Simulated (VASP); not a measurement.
# LuTl2N3 (Cmmm) in VASP: single point with r2SCAN+rVV10

Aim: the single point of LuTl2N3 with r2SCAN+rVV10.

All numbers are computed with VASP 6.6.1; they aren't measurements. Logs are shortened: lines on timing, memory, paths and dates and some standing lists are left out, and cuts for length are marked.

## Step 1: The cell of the first run

The structure is orthorhombic, space group Cmmm (No. 65). Conventional cell: a = 5.735 Å, b = 11.136 Å, c = 3.419 Å, α = 90.00°, β = 90.00°, γ = 90.00°. Lu (site symmetry mmm) has 2 N at 2.15 Å within 2.8 Å. Tl (site symmetry 2/m) has 6 N at 2.32 to 3.13 Å and 2 Tl at 2.87 Å within 3.2 Å. N (site symmetry m2m) has 1 Lu at 2.15 Å and 4 Tl at 2.32 Å within 2.8 Å. Within 4.1 Å of N (site symmetry mmm) lie 4 Tl at 3.13 Å and 4 Lu at 3.34 Å and 14 N at 3.42 to 3.97 Å.

## Step 2: Single point, r2SCAN+rVV10

The input, POSCAR:

```
LuTl2N3
1.0
    2.8677002947     -5.5680796582      0.0000000000
    2.8677002947      5.5680796582      0.0000000000
    0.0000000000      0.0000000000      3.4186161982
Lu Tl N
1 2 3
Direct
    0.5000000000      0.5000000000      0.0000000000
    0.0000000000      0.5000000000      0.5000000000
    0.5000000000      0.0000000000      0.5000000000
    0.3070000000      0.6930000000      0.0000000000
    0.6930000000      0.3070000000      0.0000000000
    0.0000000000      0.0000000000      0.5000000000
```

The input, INCAR.step1:

```
SYSTEM = LuTl2N3
PREC = Accurate ; ENCUT = 520
ISMEAR = -1 ; SIGMA = 0.03
LREAL = .FALSE. ; LASPH = .TRUE.
NELM = 100 ; NBANDS = 42
GGA = PE ; ALGO = Normal
EDIFF = 1E-4 ; LWAVE = .TRUE.
LCHARG = .FALSE.
```

The input, INCAR.step2:

```
SYSTEM = LuTl2N3
PREC = Accurate ; ENCUT = 520
EDIFF = 1E-6 ; ISMEAR = -1
SIGMA = 0.03 ; LREAL = .FALSE.
LASPH = .TRUE. ; NELM = 100
ALGO = Normal ; ISIF = 2
LWAVE = .FALSE. ; LCHARG = .TRUE.
METAGGA = R2SCAN ; LMIXTAU = .TRUE.
LUSE_VDW = .TRUE. ; IVDW_NL = 2
BPARAM = 11.95 ; CPARAM = 0.0093
LELF = .TRUE. ; LVHAR = .TRUE.
NBANDS = 42 ; ISTART = 1
```

The input, KPOINTS:

```
regular mesh
0
G
  6 6 8
  0 0 0
```

Potentials or basis: VASP PAW PBE potentials, release 64 (Lu, Tl_d, N).

Launch:

```sh
cat potpaw_PBE.64/Lu/POTCAR potpaw_PBE.64/Tl_d/POTCAR potpaw_PBE.64/N/POTCAR > POTCAR
cp INCAR.step1 INCAR
mpirun -np 1 vasp_std > vasp.out
cp INCAR.step2 INCAR
mpirun -np 1 vasp_std > vasp.out
```

OUTCAR:

```text
SYSTEM = LuTl2N3
   PREC = Accurate
   ENCUT = 520
   EDIFF = 1E-6
   ISMEAR = -1
   LREAL = .FALSE.
   LASPH = .TRUE.
   NELM = 100
   ISIF = 2
   METAGGA = R2SCAN
   IVDW_NL = 2
   BPARAM = 11.95
   ISTART = 1

 ion  position               nearest neighbor table
   1  0.500  0.500  0.000-   4 2.15   5 2.15   2 3.57   3 3.57   2 3.57   3 3.57   3 3.57   3 3.57
                             2 3.57   2 3.57
   2  0.000  0.500  0.500-   4 2.32   5 2.32   4 2.32   5 2.32   3 2.87   3 2.87   1 3.57   1 3.57
                             1 3.57   1 3.57
   3  0.500  0.000  0.500-   4 2.32   5 2.32   4 2.32   5 2.32   2 2.87   2 2.87   1 3.57   1 3.57
                             1 3.57   1 3.57
   4  0.307  0.693  0.000-   1 2.15   2 2.32   3 2.32   2 2.32   3 2.32
   5  0.693  0.307  0.000-   1 2.15   2 2.32   3 2.32   2 2.32   3 2.32
   6  0.000  0.000  0.500-

  LATTYP: Found a base centered orthorhombic cell.
 ALAT       =     5.7354005894
 B/A-ratio  =     1.9416532713
 C/A-ratio  =     0.5960553487

  Lattice vectors:

 A1 = (   2.8677002947,  -5.5680796582,   0.0000000000)
 A2 = (   2.8677002947,   5.5680796582,   0.0000000000)
 A3 = (   0.0000000000,   0.0000000000,   3.4186161982)

Analysis of symmetry for initial positions (statically):
=====================================================================
 Subroutine PRICEL returns:
 Original cell was already a primitive cell.

 Routine SETGRP: Setting up the symmetry group for a
 base centered orthorhombic supercell.

 Subroutine GETGRP returns: Found  8 space group operations
 (whereof  8 operations were pure point group operations)
 out of a pool of  8 trial point group operations.

The static configuration has the point symmetry D_2h.

Analysis of symmetry for dynamics (positions and initial velocities):
=====================================================================
 Subroutine PRICEL returns:
 Original cell was already a primitive cell.

 Routine SETGRP: Setting up the symmetry group for a
 base centered orthorhombic supercell.

 Subroutine GETGRP returns: Found  8 space group operations
 (whereof  8 operations were pure point group operations)
 out of a pool of  8 trial point group operations.

The dynamic configuration has the point symmetry D_2h.

 Subroutine INISYM returns: Found  8 space group operations
 (whereof  8 operations are pure point group operations),
 and found     1 'primitive' translations

----------------------------------------------------------------------------------------

                                     Primitive cell

  volume of cell :     109.1741

  direct lattice vectors                    reciprocal lattice vectors
     2.867700295 -5.568079658  0.000000000     0.174355738 -0.089797566  0.000000000
     2.867700295  5.568079658  0.000000000     0.174355738  0.089797566  0.000000000
     0.000000000  0.000000000  3.418616198     0.000000000  0.000000000  0.292516019

  length of vectors
     6.263163423  6.263163423  3.418616198     0.196121202  0.196121202  0.292516019

  position of ions in fractional coordinates (direct lattice)
     0.500000000  0.500000000  0.000000000
     0.000000000  0.500000000  0.500000000
     0.500000000  0.000000000  0.500000000
     0.307000000  0.693000000  0.000000000
     0.693000000  0.307000000  0.000000000
     0.000000000  0.000000000  0.500000000

  ion indices of the primitive-cell ions
   primitive index   ion index
                 1           1
                 2           2
                 3           3
                 4           4
                 5           5
                 6           6

----------------------------------------------------------------------------------------

 KPOINTS: regular mesh

Automatic generation of k-mesh.
 Grid dimensions read from file:
 generate k-points for:    6    6    8

 Generating k-lattice:

  Cartesian coordinates                     Fractional coordinates (reciprocal lattice)
     0.029059290 -0.014966261  0.000000000     0.166666667  0.000000000  0.000000000
     0.029059290  0.014966261  0.000000000     0.000000000  0.166666667  0.000000000
     0.000000000  0.000000000  0.036564502     0.000000000  0.000000000  0.125000000

  Length of vectors
     0.032686867  0.032686867  0.036564502

  Shift w.r.t. Gamma in fractional coordinates (k-lattice)
     0.000000000  0.000000000  0.000000000

 Subroutine IBZKPT returns following result:
 ===========================================

 Found     65 irreducible k-points:

 Following reciprocal coordinates:
            Coordinates               Weight
  0.000000  0.000000  0.000000      1.000000
  0.166667 -0.000000  0.000000      4.000000
  0.333333 -0.000000  0.000000      4.000000
  0.500000 -0.000000  0.000000      2.000000
  0.166667  0.166667  0.000000      2.000000
  0.333333  0.166667  0.000000      4.000000
[... 16 lines left out ...]
  0.333333  0.333333  0.125000      4.000000
  0.500000  0.333333  0.125000      8.000000
 [... further k-points ...]
   k-points           NKPTS =     65   k-points in BZ     NKDIM =     65   number of bands    NBANDS=     42
   number of dos      NEDOS =    301   number of ions     NIONS =      6
   total plane-waves  NPLWV =  64512
   dimension x,y,z NGX =    48 NGY =   48 NGZ =   28
   dimension x,y,z NGXF=    96 NGYF=   96 NGZF=   56
   ions per type =               1   2   3
   NGX,Y,Z   is equivalent  to a cutoff of  12.74, 12.74, 13.62 a.u.
   NGXF,Y,Z  is equivalent  to a cutoff of  25.48, 25.48, 27.23 a.u.
 SYSTEM =  LuTl2N3
   PREC   = accura    normal or accurate (medium, high low for compatibility)
   ISTART =      1    job   : 0-new  1-cont  2-samecut
   ICHARG =      0    charge: 1-file 2-atom 10-const
   ISPIN  =      1    spin polarized calculation?
   LNONCOLLINEAR =      F non collinear calculations
   LSORBIT =      F    spin-orbit coupling
   LASPH  =      T    aspherical Exc in radial PAW
   ENCUT  =  520.0 eV  38.22 Ry    6.18 a.u.  11.65 11.65  6.36*2*pi/ulx,y,z
   NELM   =    100;   NELMIN=  2; NELMDL=  0     # of ELM steps
   EDIFF  = 0.1E-05   stopping-criterion for ELM
   LREAL  =      F    real-space projection
[... 7 lines left out ...]
   TEBEG  =    0.0;   TEEND  =   0.0 temperature during run
   PSTRESS=    0.0 pullay stress
   NELECT =      66.0000    total number of electrons
   NUPDOWN=      -1.0000    fix difference up-down
   EMIN   =  10.00;   EMAX   =-10.00  energy-range for DOS
   EFERMI =   0.00;   METHOD = LEGACY
   ISMEAR =    -1;   SIGMA  =   0.03  broadening in eV -4-tet -1-fermi 0-gaus
   EFERMI_NEDOS =   21; number of points for ismear=-14 and -15
   IALGO  =     38    algorithm
   IMIX   =      4    mixing-type and parameters
     AMIX     =   0.40;   BMIX     =  1.00
     AMIX_MAG =   1.60;   BMIX_MAG =  1.00
  volume/ion in A,a.u.               =      18.20       122.79
  Fermi-wavevector in a.u.,A,eV,Ry     =   1.384256  2.615864 26.070989  1.916164
  Thomas-Fermi vector in A             =   2.508777
   LORBIT       =      0    0 simple, 1 ext, 2 COOP (PROOUT), +10 PAW based schemes
   METAGGA = R2SCAN    functional components
   LHFCALC =     F    Hartree Fock is set to
   AEXX    =    0.0000 exact exchange contribution
   IVDW_NL    =     2    kernel type
   BPARAM     =11.9500
   IVDW    =     0    specifies the selected vdW correction
   LEPSILON=     F    determine dielectric tensor
   LRPA    =     F    only Hartree local field effects (RPA)
 non-spin polarized calculation
  energy-cutoff  :      520.00
  volume of cell :      109.17
 maximum number of plane-waves:      2979
 NGX is ok and might be reduce to    48

 number of electron      65.9999993 magnetization

 Free energy of the ion-electron system (eV)
  ---------------------------------------------------
  ext. energy  EPLUGINS =         0.00000000
  ---------------------------------------------------
  free energy    TOTEN  =      -162.95055727 eV

  energy without entropy =     -162.94288488  energy(sigma->0) =     -162.94672108

 E-fermi :   4.3534     XC(G=0): -11.2229

 val. band max:        4.3499036282   @ k =  -0.3333   0.3333   0.3750
 cond. band min:       4.3585630771   @ k =   0.5000   0.1667   0.0000
 fundamental gap:      0.0086594489
 Fermi energy:         4.3533640684

 k-point     1 :       0.0000    0.0000    0.0000
  band No.  band energies     occupation
      1     -53.6255      2.00000
      2     -23.7591      2.00000
      3     -23.7227      2.00000
      4     -23.5357      2.00000
      5     -12.3225      2.00000
      6     -10.0848      2.00000
[... 34 lines left out ...]
     41       9.4020      0.00000
     42       9.8414      0.00000

 k-point     2 :       0.1667   -0.0000    0.0000
  band No.  band energies     occupation
      1     -53.6255      2.00000
      2     -23.7594      2.00000
      3     -23.7227      2.00000
      4     -23.5363      2.00000
      5     -12.2145      2.00000
      6     -10.3023      2.00000
[... 34 lines left out ...]
     41       9.5316      0.00000
     42       9.8510      0.00000

 k-point     3 :       0.3333   -0.0000    0.0000
  band No.  band energies     occupation
      1     -53.6255      2.00000
      2     -23.7598      2.00000
      3     -23.7228      2.00000
      4     -23.5375      2.00000
      5     -11.9145      2.00000
      6     -10.7850      2.00000
[... 34 lines left out ...]
     41      10.0925      0.00000
     42      10.3083      0.00000

 k-point     4 :       0.5000   -0.0000    0.0000
  band No.  band energies     occupation
      1     -53.6255      2.00000
      2     -23.7601      2.00000
      3     -23.7228      2.00000
      4     -23.5381      2.00000
      5     -11.6121      2.00000
      6     -11.1661      2.00000
[... 844 lines left out ...]
     41       9.0094      0.00000
     42      10.2391      0.00000

 k-point    23 :       0.3333    0.3333    0.1250
  band No.  band energies     occupation
      1     -53.6237      2.00000
      2     -23.7668      2.00000
      3     -23.7556      2.00000
      4     -23.5340      2.00000
      5     -11.4523      2.00000
      6     -11.2521      2.00000
[... 34 lines left out ...]
     41       9.6122      0.00000
     42      11.1823      0.00000

 k-point    24 :       0.5000    0.3333    0.1250
  band No.  band energies     occupation
      1     -53.6237      2.00000
      2     -23.7668      2.00000
      3     -23.7553      2.00000
      4     -23.5346      2.00000
      5     -11.7259      2.00000
      6     -10.9643      2.00000
[... 34 lines left out ...]
     41       9.4119      0.00000
     42      10.7959      0.00000

 [... further k-points ...]

------------------------ aborting loop because EDIFF is reached ----------------------------------------

  FORCE on cell =-STRESS in cart. coord.  units (eV):
  Direction    XX          YY          ZZ          XY          YZ          ZX
  --------------------------------------------------------------------------------------
  -------------------------------------------------------------------------------------
  Total        1.0943963      0.9451929     -0.1030500      0.0000000      0.0000000      0.0000000
  in kB       16.0607435     13.8711189     -1.5123044      0.0000000      0.0000000      0.0000000
  external PRESSURE =       9.4731860 kB  Pullay stress =       0.0000000 kB

 VOLUME and BASIS-vectors are now :
 -----------------------------------------------------------------------------
  energy-cutoff  :      520.00
  volume of cell :      109.17
      direct lattice vectors                 reciprocal lattice vectors
     2.867700295 -5.568079658  0.000000000     0.174355738 -0.089797566  0.000000000
     2.867700295  5.568079658  0.000000000     0.174355738  0.089797566  0.000000000
     0.000000000  0.000000000  3.418616198     0.000000000  0.000000000  0.292516019

 POSITION                                       TOTAL-FORCE (eV/Angst)
 -----------------------------------------------------------------------------------
      2.86770      0.00000      0.00000        -0.000000     -0.000000      0.000000
      1.43385      2.78404      1.70931         0.000000     -0.000000      0.000000
      1.43385     -2.78404      1.70931         0.000000     -0.000000      0.000000
      2.86770      2.14928      0.00000         0.000000      0.145731     -0.000000
      2.86770     -2.14928      0.00000         0.000000     -0.145731      0.000000
      0.00000      0.00000      1.70931         0.000000     -0.000000      0.000000
 -----------------------------------------------------------------------------------
    total drift:                                0.000000     -0.000000     -0.000000

  FREE ENERGIE OF THE ION-ELECTRON SYSTEM (eV)
  ---------------------------------------------------
  free  energy   TOTEN  =      -162.9505572715 eV

  energy  without entropy=     -162.9428848828  energy(sigma->0) =     -162.94672108
```

Run time: 34 min. Hardware: 1 thread of Oxide Virtual Turin-like, shared host; peak memory 0.65 GiB.

Results:

| Item | Value |
| --- | --- |
| Free energy | -162.9506 eV |
| Pressure | 0.9 GPa |
| Largest force | 0.146 eV/Å |
| Band gap on the k mesh | zero (bands 33 and 34 overlap by 0.75 eV) |

Forces on the atoms (eV/Å):
```
Lu   0.000  0.000  0.000
Tl   0.000  0.000  0.000
Tl   0.000  0.000  0.000
N    0.000  0.146  0.000
N    0.000 -0.146  0.000
N    0.000  0.000  0.000
```

Levels at points of the mesh, in eV from the Fermi level:
```tsv
k point	band 31	band 32	band 33	band 34	band 35	band 36
(0.00, 0.00, 0.00)	-1.09	-0.68	-0.54	0.25	0.48	3.13
(0.50, 0.00, 0.00)	-1.70	-0.77	0.21	0.39	0.59	1.28
(0.50, 0.50, 0.00)	-1.00	-0.74	-0.17	0.49	0.70	2.11
(0.00, 0.00, 0.50)	-1.68	-1.60	-0.98	-0.32	2.41	3.24
(0.50, 0.00, 0.50)	-1.15	-0.79	-0.68	-0.35	1.68	2.34
(0.50, 0.50, 0.50)	-1.43	-0.94	-0.24	-0.10	1.41	2.15
```

Caveat: the PAW data sets were made with another functional, which shifts forces and pressure a little; spin-orbit coupling is left out, which moves the levels of the heavy elements.
